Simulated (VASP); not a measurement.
Write the native input for VASP 6.6.1 that does the following.

* Task: single point
* Functional: PBEsol
* Potentials or basis: VASP PAW PBE potentials, release 64 (Hf_pv, Si)
* Cutoff: 520 eV
* k mesh: 10 × 10 × 10
* Occupations: fermi-dirac, width 0.01 eV
* Spin: no spin polarisation
* Dipole correction: no
* Further INCAR settings: ALGO = Fast; EDIFF = 1e-06; NBANDS = 33

The structure of Hf2Si lies in POSCAR:

```
Hf2Si
1.0
   -3.2753522240      3.2753522240      2.5828233930
    3.2753522240     -3.2753522240      2.5828233930
    3.2753522240      3.2753522240     -2.5828233930
Hf Si
4 2
Direct
    0.8435136200      0.6564863800      0.5000000000
    0.3435136200      0.8435136200      0.1870272400
    0.1564863800      0.3435136200      0.5000000000
    0.6564863800      0.1564863800      0.8129727600
    0.7500000000      0.7500000000      0.0000000000
    0.2500000000      0.2500000000      0.0000000000
```

One way to write it, as run:

INCAR

```
SYSTEM = Hf2Si
PREC = Accurate ; ENCUT = 520
EDIFF = 1E-6 ; ISMEAR = -1
SIGMA = 0.01 ; LREAL = .FALSE.
LASPH = .TRUE. ; NELM = 80
ALGO = Fast ; ISIF = 2
LWAVE = .FALSE. ; LCHARG = .FALSE.
GGA = PS ; NBANDS = 33
```

KPOINTS

```
Automatic mesh
0
G
  10 10 10
  0 0 0
```

Potentials or basis: VASP PAW PBE potentials, release 64 (Hf_pv, Si).

The run is started by

```console
$ cat potpaw_PBE.64/Hf_pv/POTCAR potpaw_PBE.64/Si/POTCAR > POTCAR
$ mpirun -np 1 vasp_std > vasp.out
```

It gave:

* Pressure: -2.6 GPa
* Largest force: 0.037 eV/Å
* Band gap on the k mesh: zero (bands 24 and 25 overlap by 0.79 eV)

Caveat: the PAW data sets were made with another functional, which shifts forces and pressure a little; spin-orbit coupling is left out, which moves the levels of the heavy elements.

It took 14 min on 1 thread of Intel Xeon 8259CL (shared host), peak memory 0.45 GiB.
